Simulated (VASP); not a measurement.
Wanted: the native input for a VASP 6.6.1 run.

```yaml
Task: single point
Functional: PBE
Potentials_or_basis: VASP PAW PBE potentials, release 64 (Ta_pv, Ge_d, W_sv)
Cutoff: 500 eV
k_mesh: 4 × 4 × 4
Occupations: gaussian, width 0.2 eV
Spin: no spin polarisation
Dipole_correction: no
Further_INCAR_settings: ALGO = Normal; EDIFF = 1e-06; NBANDS = 50
```

The structure of TaGe3W2 lies in POSCAR:

```
TaGe3W2
1.0
    5.3033972586      0.0000000000      0.0000000000
   -2.6516986293      4.5928767523      0.0000000000
    0.0000000000      0.0000000000      4.2106766925
Ta Ge W
1 3 2
Direct
    0.0000000000      0.0000000000      0.5000000000
    0.0000000000      0.5000000000      0.0000000000
    0.5000000000      0.0000000000      0.0000000000
    0.5000000000      0.5000000000      0.0000000000
    0.3333333333      0.6666666667      0.4999800985
    0.6666666667      0.3333333333      0.5000199015
```

The cell was generated, and may not be a known phase.

The input as run:

INCAR

```
SYSTEM = TaGe3W2
ALGO = Normal ; EDIFF = 1E-6
ENCUT = 500 ; GGA = PE
GGA_COMPAT = .False. ; ISIF = 2
ISMEAR = 0 ; LASPH = .True.
LCHARG = .False. ; LREAL = .False.
LWAVE = .False. ; NBANDS = 50
NELM = 120 ; PREC = Accurate
SIGMA = 0.2
```

KPOINTS

```
k-points
0
Gamma
  4 4 4
  0 0 0
```

Potentials or basis: VASP PAW PBE potentials, release 64 (Ta_pv, Ge_d, W_sv).

Command:

```sh
$ cat potpaw_PBE.64/Ta_pv/POTCAR potpaw_PBE.64/Ge_d/POTCAR potpaw_PBE.64/W_sv/POTCAR > POTCAR
$ mpirun -np 1 vasp_std > vasp.out
```

It gave:

The pressure is 0.1 GPa and the band gap on the k mesh is zero (an odd number of electrons rules out a gap without spin polarisation).

Caveat: the k points lie up to 0.37 Å⁻¹ apart, too coarse for converged energies and pressures of a metal; spin-orbit coupling is left out, which moves the levels of the heavy elements; an odd number of electrons without spin polarisation forces a metal; a magnetic or distorted state may lie lower.

Run time: 88 s on 1 thread of Intel(R) Xeon(R) Processor (Emerald Rapids), on a shared host, peak memory 0.24 GiB.
